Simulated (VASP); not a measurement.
A run of VASP 6.6.1 is set up as follows.

Contents of POSCAR:

```
HfN
1.0
    0.0000000000      2.1912300000      2.2928850000
    2.1912300000      0.0000000000      2.2928850000
    2.1912300000      2.1912300000      0.0000000000
Hf N
1 1
Direct
    0.0000000000      0.0000000000      0.0000000000
    0.5000000000      0.5000000000      0.5000000000
```

File INCAR.step1:

```
SYSTEM = HfN
PREC = Accurate ; ENCUT = 520
ISMEAR = 0 ; SIGMA = 0.15
LREAL = .False. ; LASPH = .True.
NELM = 60 ; NBANDS = 14
GGA = PE ; ALGO = Normal
EDIFF = 1E-4 ; LWAVE = .True.
LCHARG = .False.
```

File INCAR.step2:

```
SYSTEM = HfN
PREC = Accurate ; ENCUT = 520
EDIFF = 1E-7 ; ISMEAR = 0
SIGMA = 0.15 ; LREAL = .False.
LASPH = .True. ; NELM = 60
ALGO = Normal ; ISIF = 2
LWAVE = .False. ; LCHARG = .True.
METAGGA = R2SCAN ; LMIXTAU = .True.
LELF = .True. ; LVHAR = .True.
NBANDS = 14 ; ISTART = 1
```

Contents of KPOINTS:

```
regular mesh
0
Gamma
  18 18 18
  0 0 0
```

Potentials or basis: VASP PAW PBE potentials, release 64 (Hf_pv, N).

Command:

```bash
$ cat potpaw_PBE.64/Hf_pv/POTCAR potpaw_PBE.64/N/POTCAR > POTCAR
$ cp INCAR.step1 INCAR
$ mpirun -np 1 vasp_std > vasp.out
$ cp INCAR.step2 INCAR
$ mpirun -np 1 vasp_std > vasp.out
```

Q: Predict the band gap on the k mesh.

A: Zero (an odd number of electrons rules out a gap without spin polarisation).

Q: Predict the pressure.

A: 14.7 GPa.

Stress tensor (GPa, compression positive):
```
23.43  0.00  0.00
 0.00 23.43  0.00
 0.00  0.00 -2.69
```

Caveat: the cell differs from its parent crystal (strain -0.030 along x and y, +0.015 along z); the stress differs along the axes, from -3 to 23 GPa; the PAW data sets were made with another functional, which shifts forces and pressure a little; spin-orbit coupling is left out, which moves the levels of the heavy elements; an odd number of electrons without spin polarisation forces a metal; a magnetic or distorted state may lie lower.

Time and hardware: the r2SCAN single point behind this (2 atoms in its input) took 6.5 min of wall time on one MPI rank of virtual AMD Turin. The host was shared with other jobs, which can slow a run.
